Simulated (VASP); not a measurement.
# Zr2GeW2 (P6/mmm) in VASP: single point with PBE

Aim: the single point of Zr2GeW2 with PBE.

Program: VASP 6.6.1. These are calculated values, not measurements. Logs are shortened: lines on timing, memory, paths and dates and some standing lists are left out, and cuts for length are marked.

## 1. The cell of the first run

It takes space group P6/mmm (No. 191, hexagonal). Conventional cell: a = 4.826 Å, b = 4.826 Å, c = 7.400 Å, α = 90.00°, β = 90.00°, γ = 120.00°. Zr (site symmetry -6m2) has 3 Zr at 2.79 Å and 6 W at 3.03 Å within 3.7 Å. Ge (site symmetry 6/mmm) has 2 W at 2.52 Å within 3.3 Å. W (site symmetry 6mm) has 1 W at 2.36 Å and 1 Ge at 2.52 Å and 6 Zr at 3.03 Å within 3.1 Å.

The cell was generated, and may not be a known phase.

## 2. Single point, PBE, collinear spin

Input file INCAR:

```
  PREC = Accurate
  ENCUT = 500
  EDIFF = 1E-6
  ISMEAR = 0
  SIGMA = 0.1
  LREAL = False
  LASPH = True
  NELM = 200
  ALGO = Normal
  ISIF = 2
  LWAVE = False
  LCHARG = False
  ISPIN = 2
  MAGMOM = 1 1 0 0 0
  LORBIT = 11
  LMAXMIX = 4
  GGA = PE
  NBANDS = 45
  GGA_COMPAT = False
```

Input file KPOINTS:

```
regular mesh
0
Gamma
  6 6 4
```

Input file POSCAR:

```
Zr2GeW2
1.0
    4.8260824555      0.0000000000      0.0000000000
   -2.4130412278      4.1795100073      0.0000000000
    0.0000000000      0.0000000000      7.3995560778
Zr Ge W
2 1 2
Direct
    0.3333333333      0.6666666667      0.5000000000
    0.6666666667      0.3333333333      0.5000000000
    0.0000000000      0.0000000000      0.0000000000
    0.0000000000      0.0000000000      0.3403826067
    0.0000000000      0.0000000000      0.6596173933
```

Potentials or basis: VASP PAW PBE potentials, release 64 (Zr_sv, Ge_d, W_sv).

Started as:

```bash
$ cat potpaw_PBE.64/Zr_sv/POTCAR potpaw_PBE.64/Ge_d/POTCAR potpaw_PBE.64/W_sv/POTCAR > POTCAR
$ mpirun -np 1 vasp_std > vasp.out
```

OUTCAR:

```text
PREC = Accurate
   ENCUT = 500
   EDIFF = 1E-6
   ISMEAR = 0
   LREAL = False
   LASPH = True
   NELM = 200
   ISIF = 2
   ISPIN = 2
   LORBIT = 11
   GGA = PE

 ion  position               nearest neighbor table
   1  0.333  0.667  0.500-   2 2.79   2 2.79   2 2.79   5 3.03   4 3.03   5 3.03   4 3.03   5 3.03
                             4 3.03
   2  0.667  0.333  0.500-   1 2.79   1 2.79   1 2.79   5 3.03   4 3.03   4 3.03   5 3.03   4 3.03
                             5 3.03
   3  0.000  0.000  0.000-   4 2.52   5 2.52
   4  0.000  0.000  0.340-   5 2.36   3 2.52   1 3.03   2 3.03   2 3.03   1 3.03   2 3.03   1 3.03

   5  0.000  0.000  0.660-   4 2.36   3 2.52   1 3.03   2 3.03   2 3.03   1 3.03   2 3.03   1 3.03

  LATTYP: Found a hexagonal cell.
 ALAT       =     4.8260824555
 C/A-ratio  =     1.5332427794

  Lattice vectors:

 A1 = (   4.8260824555,   0.0000000000,   0.0000000000)
 A2 = (  -2.4130412278,   4.1795100073,   0.0000000000)
 A3 = (   0.0000000000,   0.0000000000,   7.3995560778)

Analysis of symmetry for initial positions (statically):
=====================================================================
 Subroutine PRICEL returns:
 Original cell was already a primitive cell.

 Routine SETGRP: Setting up the symmetry group for a
 hexagonal supercell.

 Subroutine GETGRP returns: Found 24 space group operations
 (whereof 24 operations were pure point group operations)
 out of a pool of 24 trial point group operations.

The static configuration has the point symmetry D_6h.

Analysis of symmetry for dynamics (positions and initial velocities):
=====================================================================
 Subroutine PRICEL returns:
 Original cell was already a primitive cell.

 Routine SETGRP: Setting up the symmetry group for a
 hexagonal supercell.

 Subroutine GETGRP returns: Found 24 space group operations
 (whereof 24 operations were pure point group operations)
 out of a pool of 24 trial point group operations.

The dynamic configuration has the point symmetry D_6h.

Analysis of structural, dynamic, and magnetic symmetry:
=====================================================================
 Subroutine PRICEL returns:
 Original cell was already a primitive cell.

 Routine SETGRP: Setting up the symmetry group for a
 hexagonal supercell.

 Subroutine GETGRP returns: Found 24 space group operations
 (whereof 24 operations were pure point group operations)
 out of a pool of 24 trial point group operations.

The overall configuration has the point symmetry D_6h.

 Subroutine INISYM returns: Found 24 space group operations
 (whereof 24 operations are pure point group operations),
 and found     1 'primitive' translations

----------------------------------------------------------------------------------------

                                     Primitive cell

  volume of cell :     149.2539

  direct lattice vectors                    reciprocal lattice vectors
     4.826082455  0.000000000  0.000000000     0.207207400  0.119631248  0.000000000
    -2.413041228  4.179510007  0.000000000     0.000000000  0.239262497  0.000000000
     0.000000000  0.000000000  7.399556078     0.000000000  0.000000000  0.135143242

  length of vectors
     4.826082455  4.826082456  7.399556078     0.239262497  0.239262497  0.135143242

  position of ions in fractional coordinates (direct lattice)
     0.333333333  0.666666667  0.500000000
     0.666666667  0.333333333  0.500000000
     0.000000000  0.000000000  0.000000000
     0.000000000  0.000000000  0.340382607
     0.000000000  0.000000000  0.659617393

  ion indices of the primitive-cell ions
   primitive index   ion index
                 1           1
                 2           2
                 3           3
                 4           4
                 5           5

----------------------------------------------------------------------------------------

 KPOINTS: regular mesh

Automatic generation of k-mesh.
 Grid dimensions read from file:
 generate k-points for:    6    6    4

 Generating k-lattice:

  Cartesian coordinates                     Fractional coordinates (reciprocal lattice)
     0.034534567  0.019938541  0.000000000     0.166666667  0.000000000  0.000000000
     0.000000000  0.039877083  0.000000000     0.000000000  0.166666667  0.000000000
     0.000000000  0.000000000  0.033785811     0.000000000  0.000000000  0.250000000

  Length of vectors
     0.039877083  0.039877083  0.033785811

  Shift w.r.t. Gamma in fractional coordinates (k-lattice)
     0.000000000  0.000000000  0.000000000

 Subroutine IBZKPT returns following result:
 ===========================================

 Found     21 irreducible k-points:

 Following reciprocal coordinates:
            Coordinates               Weight
  0.000000  0.000000  0.000000      1.000000
  0.166667  0.000000  0.000000      6.000000
  0.333333 -0.000000  0.000000      6.000000
  0.500000  0.000000  0.000000      3.000000
  0.166667  0.166667  0.000000      6.000000
  0.333333  0.166667  0.000000     12.000000
[... 13 lines left out ...]
  0.333333  0.166667  0.500000     12.000000
  0.333333  0.333333  0.500000      2.000000
   k-points           NKPTS =     21   k-points in BZ     NKDIM =     21   number of bands    NBANDS=     45
   number of dos      NEDOS =    301   number of ions     NIONS =      5
   total plane-waves  NPLWV =  69984
   dimension x,y,z NGX =    36 NGY =   36 NGZ =   54
   dimension x,y,z NGXF=    72 NGYF=   72 NGZF=  108
   ions per type =               2   1   2
   NGX,Y,Z   is equivalent  to a cutoff of  12.40, 12.40, 12.13 a.u.
   NGXF,Y,Z  is equivalent  to a cutoff of  24.80, 24.80, 24.26 a.u.
 SYSTEM =  unknown system
   PREC   = accura    normal or accurate (medium, high low for compatibility)
   ISTART =      0    job   : 0-new  1-cont  2-samecut
   ICHARG =      2    charge: 1-file 2-atom 10-const
   ISPIN  =      2    spin polarized calculation?
   LNONCOLLINEAR =      F non collinear calculations
   LSORBIT =      F    spin-orbit coupling
   LASPH  =      T    aspherical Exc in radial PAW
   ENCUT  =  500.0 eV  36.75 Ry    6.06 a.u.   8.80  8.80 13.49*2*pi/ulx,y,z
   NELM   =    200;   NELMIN=  2; NELMDL= -5     # of ELM steps
   EDIFF  = 0.1E-05   stopping-criterion for ELM
   LREAL  =      F    real-space projection
   EDIFFG = 0.1E-04   stopping-criterion for IOM
   NSW    =      0    number of steps for IOM
   IBRION =     -1    ionic relax: 0-MD 1-quasi-New 2-CG
   NFREE  =      0    steps in history (QN), initial steepest desc. (CG)
   ISIF   =      2    stress and relaxation
   ISYM   =      2    0-nonsym 1-usesym 2-fastsym
   POTIM  = 0.5000    time-step for ionic-motion
   TEBEG  =    0.0;   TEEND  =   0.0 temperature during run
   PSTRESS=    0.0 pullay stress
   NELECT =      66.0000    total number of electrons
   NUPDOWN=      -1.0000    fix difference up-down
   EMIN   =  10.00;   EMAX   =-10.00  energy-range for DOS
   EFERMI =   0.00;   METHOD = LEGACY
   ISMEAR =     0;   SIGMA  =   0.10  broadening in eV -4-tet -1-fermi 0-gaus
   EFERMI_NEDOS =   21; number of points for ismear=-14 and -15
   IALGO  =     38    algorithm
   IMIX   =      4    mixing-type and parameters
     AMIX     =   0.40;   BMIX     =  1.00
     AMIX_MAG =   1.60;   BMIX_MAG =  1.00
  volume/ion in A,a.u.               =      29.85       201.44
  Fermi-wavevector in a.u.,A,eV,Ry     =   1.247233  2.356928 21.165085  1.555590
  Thomas-Fermi vector in A             =   2.381374
   LORBIT       =     11    0 simple, 1 ext, 2 COOP (PROOUT), +10 PAW based schemes
   GGA     = PE    functional components
   LHFCALC =     F    Hartree Fock is set to
   AEXX    =    0.0000 exact exchange contribution
   IVDW    =     0    specifies the selected vdW correction
   LEPSILON=     F    determine dielectric tensor
   LRPA    =     F    only Hartree local field effects (RPA)
 spin polarized calculation
 Gauss-broadening in eV      SIGMA  =   0.10
  energy-cutoff  :      500.00
  volume of cell :      149.25
 maximum number of plane-waves:      3807
 NGX is ok and might be reduce to    36

 number of electron      66.0000019 magnetization       0.0044083

 Free energy of the ion-electron system (eV)
  ---------------------------------------------------
  ext. energy  EPLUGINS =         0.00000000
  ---------------------------------------------------
  free energy    TOTEN  =       -40.77182133 eV

  energy without entropy =      -40.72021096  energy(sigma->0) =      -40.74601614

 E-fermi :   4.2883     XC(G=0):  -9.3361

 val. band max:        4.2794021088   @ k =   0.3333   0.3333   0.0000
 cond. band min:       4.3087278795   @ k =   0.3333  -0.0000   0.2500
 fundamental gap:      0.0293257707
 Fermi energy:         4.2883377905

 spin component 1

 k-point     1 :       0.0000    0.0000    0.0000
  band No.  band energies     occupation
      1     -69.4965      1.00000
      2     -69.3332      1.00000
      3     -44.5770      1.00000
      4     -44.2446      1.00000
      5     -34.5347      1.00000
      6     -33.6985      1.00000
[... 997 lines left out ...]
     44       8.2699      0.00000
     45       8.2768      0.00000
 Fermi energy:         4.2883377905

 spin component 2

 k-point     1 :       0.0000    0.0000    0.0000
  band No.  band energies     occupation
      1     -69.4961      1.00000
      2     -69.3329      1.00000
      3     -44.5770      1.00000
      4     -44.2446      1.00000
      5     -34.5343      1.00000
      6     -33.6980      1.00000
[... 997 lines left out ...]
     44       8.2700      0.00000
     45       8.2772      0.00000

------------------------ aborting loop because EDIFF is reached ----------------------------------------

  FORCE on cell =-STRESS in cart. coord.  units (eV):
  Direction    XX          YY          ZZ          XY          YZ          ZX
  --------------------------------------------------------------------------------------
  -------------------------------------------------------------------------------------
  Total       -0.0058289     -0.0058289      0.3469354      0.0000000      0.0000000      0.0000000
  in kB       -0.0625709     -0.0625709      3.7242036      0.0000000      0.0000000      0.0000000
  external PRESSURE =       1.1996873 kB  Pullay stress =       0.0000000 kB

 VOLUME and BASIS-vectors are now :
 -----------------------------------------------------------------------------
  energy-cutoff  :      500.00
  volume of cell :      149.25
      direct lattice vectors                 reciprocal lattice vectors
     4.826082455  0.000000000  0.000000000     0.207207400  0.119631248  0.000000000
    -2.413041228  4.179510007  0.000000000     0.000000000  0.239262497  0.000000000
     0.000000000  0.000000000  7.399556078     0.000000000  0.000000000  0.135143242

 POSITION                                       TOTAL-FORCE (eV/Angst)
 -----------------------------------------------------------------------------------
     -0.00000      2.78634      3.69978        -0.000000     -0.000000      0.000000
      2.41304      1.39317      3.69978         0.000000     -0.000000      0.000000
      0.00000      0.00000      0.00000        -0.000000     -0.000000      0.000000
      0.00000      0.00000      2.51868        -0.000000     -0.000000     -0.130722
      0.00000      0.00000      4.88088         0.000000      0.000000      0.130722
 -----------------------------------------------------------------------------------
    total drift:                                0.000000     -0.000000     -0.000000

  FREE ENERGIE OF THE ION-ELECTRON SYSTEM (eV)
  ---------------------------------------------------
  free  energy   TOTEN  =       -40.7718213260 eV

  energy  without entropy=      -40.7202109597  energy(sigma->0) =      -40.74601614

 total charge

# of ion       s       p       d       tot
------------------------------------------
    1        2.235   5.960   1.740   9.935
    2        2.235   5.960   1.740   9.935
    3        1.242   1.019   9.982  12.243
    4        2.446   6.182   3.435  12.063
    5        2.446   6.182   3.435  12.063
--------------------------------------------------
tot         10.603  25.302  20.333  56.238

 magnetization (x)

# of ion       s       p       d       tot
------------------------------------------
    1       -0.000   0.000   0.000   0.000
    2       -0.000   0.000   0.000   0.000
    3        0.000   0.001   0.000   0.001
    4        0.000   0.000   0.001   0.001
    5        0.000   0.000   0.001   0.001
--------------------------------------------------
tot          0.000   0.001   0.002   0.003
```

Wall time 13 min (1 thread of Intel Xeon 8259CL, shared host); peak memory 0.43 GiB.

Results:

| Item | Value |
| --- | --- |
| Free energy | -40.7718 eV |
| Pressure | 0.1 GPa |
| Largest force | 0.131 eV/Å |
| Band gap on the k mesh | zero (filled and empty bands overlap) |
| Net moment | 0.00 μB per cell |
| Valence electrons inside the program's atomic spheres | Zr 9.94; Ge 12.24; W 12.06 |

Forces in eV/Å, atoms in the order of the input:
```
Zr   0.000  0.000  0.000
Zr   0.000  0.000  0.000
Ge   0.000  0.000  0.000
W    0.000  0.000 -0.131
W    0.000  0.000  0.131
```

Stress tensor (GPa, compression positive):
```
-0.01  0.00  0.00
 0.00 -0.01  0.00
 0.00  0.00  0.37
```

Levels at points of the mesh, in eV from the Fermi level:
Spin up:
```csv
k point,band 29,band 30,band 31,band 32,band 33,band 34,band 35,band 36,band 37,band 38
"(0.00, 0.00, 0.00)",-1.89,-0.81,-0.81,-0.67,0.45,0.45,0.77,1.36,1.36,1.82
"(0.50, 0.00, 0.00)",-1.32,-1.22,-1.06,-0.76,-0.12,0.12,0.18,0.36,1.27,1.57
"(0.00, 0.00, 0.50)",-1.49,-0.99,-0.79,-0.79,0.08,0.08,1.36,1.36,1.81,1.81
"(0.50, 0.00, 0.50)",-1.50,-1.05,-0.93,-0.89,0.05,0.11,0.32,0.34,1.24,1.38
```
Spin down:
| k point | band 31 | band 32 | band 33 | band 34 | band 35 | band 36 |
| --- | --- | --- | --- | --- | --- | --- |
| (0.00, 0.00, 0.00) | -0.81 | -0.67 | 0.45 | 0.45 | 0.77 | 1.36 |
| (0.50, 0.00, 0.00) | -1.06 | -0.76 | -0.12 | 0.12 | 0.18 | 0.36 |
| (0.00, 0.00, 0.50) | -0.79 | -0.79 | 0.08 | 0.08 | 1.36 | 1.36 |
| (0.50, 0.00, 0.50) | -0.93 | -0.89 | 0.06 | 0.11 | 0.32 | 0.34 |

Caveat: spin-orbit coupling is left out, which moves the levels of the heavy elements.

The gap in the log of VASP goes by the Fermi energy; the results here count the filled bands.